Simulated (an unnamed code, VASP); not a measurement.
# GaAs in VASP and in the unnamed code

```
Ga As
1.0
     0.00000    2.62627    2.62627
     2.62627    0.00000    2.62627
     2.62627    2.62627    0.00000
Ga As
1 1
Direct
  0.50000 0.50000 0.50000
  0.00000 0.00000 0.00000
```

Alike in both runs: task single point; functional PBE; k mesh 14 × 14 × 14; occupations gaussian, width 0.1 eV; no spin polarisation.

```csv
,VASP,unnamed code
version,VASP 6.6.1,unnamed code
potentials or method,"VASP PAW PBE potentials, release 64 (Ga_d, As)","scalar-relativistic, plane waves, PAW"
plane-wave cutoff (eV),500,420
valence electrons in the cell,18,28
```

```csv
,VASP,unnamed code,unnamed code less VASP
gap on the k mesh at the Fermi level (eV),none,none,-
pressure (GPa),6.9,6.6,-0.25
```

A gap of «none» marks a metal or a gap that the smearing closes. VASP's potentials hold 18 valence electrons a cell and the unnamed code's 28, so a difference there can come from the potentials and not from the codes.
